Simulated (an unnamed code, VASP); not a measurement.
One calculation of Si2W, two programs

File INCAR:

```
SYSTEM = Si2W
PREC = Accurate
ENCUT = 520
EDIFF = 1E-6
ISMEAR = 0
SIGMA = 0.15
LREAL = .FALSE.
LASPH = .TRUE.
NELM = 100
ALGO = Normal
ISIF = 2
LWAVE = .FALSE.
LCHARG = .FALSE.
GGA = PE
NBANDS = 18
```

KPOINTS

```
regular mesh
0
G
  18 18 18
  0 0 0
```

File POSCAR:

```
Si2W
1.0
   -1.6566196968      1.6566196968      4.0358712732
    1.6566196968     -1.6566196968      4.0358712732
    1.6566196968      1.6566196968     -4.0358712732
Si W
2 1
Direct
    0.3345726944      0.3345726944      0.0000000000
    0.6654273056      0.6654273056      0.0000000000
    0.0000000000      0.0000000000      0.0000000000
```

Input for the unnamed code:

```yaml
crystal:
  lattice:
    - [-1.6566196968, 1.6566196968, 4.0358712732]
    - [1.6566196968, -1.6566196968, 4.0358712732]
    - [1.6566196968, 1.6566196968, -4.0358712732]
  atoms:
    - { symbol: Si, position: [0.3345726944, 0.3345726944, 0.0] }
    - { symbol: Si, position: [0.6654273056, 0.6654273056, 0.0] }
    - { symbol: W, position: [0.0, 0.0, 0.0] }
basis:
  ecutwfc: 420
kpoints:
  mp_grid: { grid: [18, 18, 18] }
hamiltonian:
  xc: pbe
  pseudopotentials: { kind: paw, paw: { folder: soft_1 } }
scf:
  occupations: { method: gaussian, width: 0.15 }
output:
  forces: true
  stress: true
  eigenvalues: true
```

Alike in both runs: task single point; functional PBE; k mesh 18 × 18 × 18; occupations gaussian, width 0.15 eV; no spin polarisation.

```csv
,VASP,unnamed code
version,VASP 6.6.1,unnamed code
potentials or method,"VASP PAW PBE potentials, release 64 (Si, W_sv)","scalar-relativistic, plane waves, PAW"
plane-wave cutoff (eV),520,420
valence electrons in the cell,22,22
```

```csv
,VASP,unnamed code,unnamed code less VASP
gap on the k mesh at the Fermi level (eV),none,none,-
pressure (GPa),-14.3,-14.3,+0.02
"traceless stress, the component that is largest in VASP (GPa)",-1.18,-1.14,+0.041
rms of the force components (eV/Å),0.084,0.085,+0.0007
```

Atom by atom the forces differ by 0.001 eV/Å (rms over components). A gap of «none» marks a metal or a gap that the smearing closes.

Neither program's run includes spin-orbit coupling.

How long it took:

|  | unnamed code | VASP |
| --- | --- | --- |
| wall time | 17 s | not given |
| run on | 2 threads | 1 core |
| processor | Arm Neoverse N1 | Intel Xeon Platinum 8488C (Sapphire Rapids) |
| launch command | `dft run input.yaml --threads 2 --pin off --max-ram 4096MiB --backend cpu --events-out ev --progress --plain --runs-dir out` | `mpirun -np 1 vasp_std > vasp.out` |

Each run was timed once on a host shared with other jobs, which can slow it. A time includes anything else that the run computed. The unnamed code was a development build. These times show the scale of the cost.
